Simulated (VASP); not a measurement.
HgTe, 6 atoms in the cell. Symmetry: P3m1, No. 156, trigonal system. Conventional cell: a = 4.344 Å, b = 4.344 Å, c = 11.140 Å, α = 90.00°, β = 90.00°, γ = 120.00°. Within 4.0 Å of Hg (site symmetry 3m) lie 6 Te at 3.07 Å. Within 4.0 Å of Hg (site symmetry 3m) lie 6 Te at 3.07 Å. Hg (site symmetry 3m) has 6 Te at 3.07 to 3.38 Å within 4.0 Å. Te (site symmetry 3m) has 6 Hg at 3.07 Å within 4.0 Å. Within 4.0 Å of Te (site symmetry 3m) lie 6 Hg at 3.07 Å. Within 4.0 Å of Te (site symmetry 3m) lie 6 Hg at 3.07 to 3.38 Å.  This cell differs from its parent crystal: the distance across one plane changed.

```yaml
Program: VASP 6.6.1
Task: single point
Functional: PBE
Potentials_or_basis: VASP PAW PBE potentials, release 64 (Hg, Te)
Cutoff: 520 eV
k_mesh: 16 × 16 × 6
Occupations: gaussian, width 0.15 eV
Spin: no spin polarisation
Dipole_correction: no
Further_INCAR_settings: ALGO = Normal; EDIFF = 1e-07; NBANDS = 36
```

Potentials or basis: VASP PAW PBE potentials, release 64 (Hg, Te).

The run is started by

```bash
$ cat potpaw_PBE.64/Hg/POTCAR potpaw_PBE.64/Te/POTCAR > POTCAR
$ mpirun -np 1 vasp_std > vasp.out
```

Hardware: 1 thread of Intel(R) Xeon(R) 6975P-C (Granite Rapids), with other jobs on the host.

Estimate the wall time of this run.

Wall time 12 min on 1 thread of Intel(R) Xeon(R) 6975P-C (Granite Rapids), on a shared host, peak memory 0.9 GiB. Counts: scf iterations 16, k points 162.
